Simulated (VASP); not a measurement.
ZrSc3:

```
Zr Sc
1.0
     6.00424    0.00000    0.00000
    -3.00212    5.19983    0.00000
     0.00000    0.00000    4.81933
Zr Sc
2 6
Direct
  0.33333 0.66667 0.25000
  0.66667 0.33333 0.75000
  0.83300 0.66600 0.25000
  0.16700 0.83300 0.75000
  0.33400 0.16700 0.25000
  0.16700 0.33400 0.75000
  0.83300 0.16700 0.25000
  0.66600 0.83300 0.75000
```

| Item | Value |
| --- | --- |
| Program | VASP 6.6.1 |
| Task | relaxation of cell and atoms |
| Functional | PBE |
| Potentials or basis | VASP PAW PBE potentials, release 64 (Zr_sv, Sc_sv) |
| Cutoff | 600 eV |
| k mesh | 3 × 3 × 4 |
| Occupations | gaussian, width 0.1 eV |
| Spin | no spin polarisation |

At the start: pressure 23.6 GPa; volume 18.81 Å³/atom.

Question: How do energy, volume and symmetry change on relaxing?

Answer: Over 8 steps the energy falls by 334.5 meV/atom and the volume is 24.10 Å³/atom (+28.2 %); space group P6_3/mmc (No. 194, to 0.1 Å) before and after.

The path:
```
step  energy change (eV)  largest force (eV/Å)  pressure (GPa)  volume (Å³)
   1              0.0000                0.0341           23.60       150.46
   2             -2.0859                0.0864           -6.43       219.20
   3             -2.6514                0.0492            0.06       193.22
   4             -2.6510                0.0510           -0.25       194.15
   5             -2.6662                0.0321           -0.28       194.25
   6             -2.6750                0.0077           -0.30       194.34
   7             -2.6754                0.0027           -0.30       194.35
   8             -2.6759                0.0016            0.21       192.83
```

Final structure:
```xyz
8
Lattice="6.5954 0.0000 0.0000 -3.2977 5.7118 0.0000 0.0000 0.0000 5.1186" Properties=species:S:1:pos:R:3 pbc="T T T"
Zr    0.0000    3.8078    1.2797
Zr    3.2977    1.9039    3.8390
Sc    3.2977    3.7995    1.2797
Sc   -1.6416    4.7556    3.8390
Sc    1.6561    0.9561    1.2797
Sc    0.0000    1.9123    3.8390
Sc    4.9393    0.9561    1.2797
Sc    1.6416    4.7556    3.8390
```

Caveat: the k points lie up to 0.37 Å⁻¹ apart in the final cell; the volume moved by over 15 % at a fixed basis, so the end points are rough.

The PBE cell relaxation behind this (8 atoms in its input) needed 6.6 min of wall time on one MPI rank of Intel Xeon Platinum 8488C (Sapphire Rapids). The command was `mpirun -np 1 vasp_std > vasp.out`. The host was shared with other jobs, which can slow a run.
